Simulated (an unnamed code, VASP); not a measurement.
# Zr2N in VASP and in the unnamed code

```xyz
6
Lattice="5.3409 0.0000 0.0000 0.0000 5.3409 0.0000 0.0000 0.0000 3.2610" Properties=species:S:1:pos:R:3 pbc="T T T"
Zr    1.5795    1.5795    0.0000
Zr    3.7614    3.7614    0.0000
Zr    4.2500    1.0910    1.6305
Zr    1.0910    4.2500    1.6305
N     0.0000    0.0000    0.0000
N     2.6705    2.6705    1.6305
```

Alike in both runs: task single point; functional r2SCAN; k mesh 8 × 8 × 10; no spin polarisation.

|  | VASP | unnamed code |
| --- | --- | --- |
| version | VASP 6.6.1 | unnamed code |
| potentials or method | VASP PAW PBE potentials, release 64 (Zr_sv, N) | scalar-relativistic, plane waves, PAW |
| plane-wave cutoff (eV) | 520 | 550 |
| occupations | gaussian, width 0.1 eV | gaussian, width 0.05 eV |
| valence electrons in the cell | 58 | 58 |

|  | VASP | unnamed code | unnamed code less VASP |
| --- | --- | --- | --- |
| gap on the k mesh at the Fermi level (eV) | none | none | - |
| pressure (GPa) | 8.2 | 8.0 | -0.20 |

VASP's potentials were made for PBE, not for r2SCAN. A gap of «none» marks a metal or a gap that the smearing closes.

How long it took:

- unnamed code: 96 s of wall time on 1 thread of an Intel Xeon at 2.5 GHz (Skylake/Cascade Lake), started by `dft run input.yaml --threads 1 --pin off --max-ram 2560MiB --backend cpu --events-out ev --progress --plain --runs-dir out`.

Each run was timed once on a host shared with other jobs, which can slow it. A run may also have computed things that aren't shown. The unnamed code was a development build.
